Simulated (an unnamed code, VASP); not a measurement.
One calculation of Zr6BiC2, two programs

The input INCAR:

```
PREC     = Accurate       # precision mode
ENCUT    = 600            # plane-wave cutoff, eV
EDIFF    = 1E-6           # SCF threshold, eV
ISMEAR   = 0              # smearing method
SIGMA    = 0.1            # smearing width, eV
LREAL    = False          # projectors in reciprocal space
LASPH    = True           # aspherical terms in the spheres
NELM     = 60             # most SCF steps
ALGO     = Normal         # electronic algorithm
ISIF     = 3              # what is computed and relaxed
LWAVE    = False          # write WAVECAR
LCHARG   = False          # write CHGCAR
GGA      = PE             # functional
IBRION   = 2              # ionic algorithm
NSW      = 90             # ionic steps
EDIFFG   = -0.04          # ionic threshold
```

File KPOINTS:

```
Automatic mesh
0
Gamma
  4 4 4
```

Contents of POSCAR:

```
Zr6BiC2
1.0
    6.6047373900      0.0000000000      0.0000000000
    0.0000000000      6.6047373900      0.0000000000
    0.0000000000      0.0000000000      4.6702546000
Zr Bi C
6 1 2
Direct
    0.2500000000      0.2500000000      0.0000000000
    0.2500000000      0.7500000000      0.0000000000
    0.0000000000      0.5000000000      0.5000000000
    0.7500000000      0.7500000000      0.0000000000
    0.7500000000      0.2500000000      0.0000000000
    0.5000000000      0.0000000000      0.5000000000
    0.5000000000      0.5000000000      0.5000000000
    0.0000000000      0.5000000000      0.0000000000
    0.5000000000      0.0000000000      0.0000000000
```

Input for the unnamed code:

```yaml
crystal:
  lattice:
    - [6.60473739, 0.0, 0.0]
    - [0.0, 6.60473739, 0.0]
    - [0.0, 0.0, 4.6702546]
  atoms:
    - { symbol: Zr, position: [0.25, 0.25, 0.0] }
    - { symbol: Zr, position: [0.25, 0.75, 0.0] }
    - { symbol: Zr, position: [0.0, 0.5, 0.5] }
    - { symbol: Zr, position: [0.75, 0.75, 0.0] }
    - { symbol: Zr, position: [0.75, 0.25, 0.0] }
    - { symbol: Zr, position: [0.5, 0.0, 0.5] }
    - { symbol: Bi, position: [0.5, 0.5, 0.5] }
    - { symbol: C, position: [0.0, 0.5, 0.0] }
    - { symbol: C, position: [0.5, 0.0, 0.0] }
basis:
  ecutwfc: 420
kpoints:
  mp_grid: { grid: [4, 4, 4] }
hamiltonian:
  xc: pbe
scf:
  occupations: { method: gaussian, width: 0.1 }
  lower_state_search: "off"
output:
  forces: true
  stress: true
  eigenvalues: true
relax:
  adjacent_minimum: "off"
  f_tol: 0.04
  max_steps: 70
  cell: { stress_tol: 0.4 }
```

Alike in both runs: task relaxation of cell and atoms; functional PBE; k mesh 4 × 4 × 4; occupations gaussian, width 0.1 eV; no spin polarisation.

|  | VASP | unnamed code |
| --- | --- | --- |
| version | VASP 6.6.1 | unnamed code |
| potentials or method | VASP PAW PBE potentials, release 64 (Zr_sv, Bi_d, C) | scalar-relativistic, plane waves, PAW |
| plane-wave cutoff (eV) | 600 | 420 |
| valence electrons in the cell | 95 | 95 |

The unnamed code gave:

- gap on the k mesh at the Fermi level, each at its own relaxed structure (eV): none
- relaxed volume (Å³/atom): 21.14
- relaxed length of the cell vector where the two differ most in proportion (Å): 6.446

Question: What did VASP give for the same quantities?

Answer: gap on the k mesh at the Fermi level, each at its own relaxed structure (eV): none; relaxed volume (Å³/atom): 21.18; relaxed length of the cell vector where the two differ most in proportion (Å): 6.453.

A gap of «none» marks a metal or a gap that the smearing closes.

Spin-orbit coupling is off throughout.

Cost of the runs:

|  | unnamed code | VASP |
| --- | --- | --- |
| wall time | 80 s | not given |
| run on | 1 thread | 1 core |
| processor | Arm Neoverse V2 | Intel Xeon Platinum 8488C (Sapphire Rapids) |
| launch command | `dft run input.yaml --threads 1 --pin off --max-ram 2560MiB --backend cpu --events-out ev --progress --plain --runs-dir out` | `mpirun -np 1 vasp_std > vasp.out` |

Each run was timed once on a host shared with other jobs, which can slow it. The unnamed code's time covers its whole relaxation, of 6 steps. The unnamed code was a development build. These times show the scale of the cost.
